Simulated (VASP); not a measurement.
The system is YbAl3.

```
Yb Al
1.0
     4.29210    0.00000    0.00000
     0.00000    4.29210    0.00000
     0.00000    0.00000    4.29210
Yb Al
1 3
Cartesian
  0.0000 0.0000 0.0000
  0.0000 2.1460 2.1460
  2.1460 2.1460 0.0000
  2.1460 0.0000 2.1460
```

- Program: VASP 6.6.1
- Task: relaxation of cell and atoms
- Functional: PBEsol
- Potentials or basis: VASP PAW PBE potentials, release 64 (Yb, Al)
- Cutoff: 600 eV
- k mesh: 5 × 5 × 5
- Occupations: fermi-dirac, width 0.1 eV
- Spin: no spin polarisation

At the start: pressure -5.0 GPa; volume 19.77 Å³/atom.

Where does the relaxation end?

Over 3 steps the energy falls by 24.3 meV/atom and the volume is 18.30 Å³/atom (-7.4 %); space group Pm-3m (No. 221, to 0.1 Å) before and after.

Step by step:
```tsv
step	energy change (eV)	largest force (eV/Å)	pressure (GPa)	volume (Å³)
1	0.0000	0.0000	-5.01	79.07
2	-0.0942	0.0000	1.06	72.20
3	-0.0973	0.0000	-0.02	73.19
```

Final structure:
```cif
data_structure
_symmetry_space_group_name_H-M 'P 1'
_symmetry_Int_Tables_number 1
_cell_length_a 4.1830
_cell_length_b 4.1830
_cell_length_c 4.1830
_cell_angle_alpha 90.000
_cell_angle_beta 90.000
_cell_angle_gamma 90.000
_cell_volume 73.19
loop_
_atom_site_label
_atom_site_type_symbol
_atom_site_fract_x
_atom_site_fract_y
_atom_site_fract_z
_atom_site_occupancy
Yb1 Yb 0.00000 0.00000 0.00000 1
Al1 Al 0.00000 0.50000 0.50000 1
Al2 Al 0.50000 0.50000 0.00000 1
Al3 Al 0.50000 0.00000 0.50000 1
```

Caveat: the PAW data sets were made with another functional, which shifts forces and pressure a little.

Cost: the PBEsol cell relaxation behind this (4 atoms in its input) took 3 min of wall time on one MPI rank of Intel Xeon 8481C. Command: `mpirun -np 1 vasp_std > vasp.out`. The host was shared with other jobs.
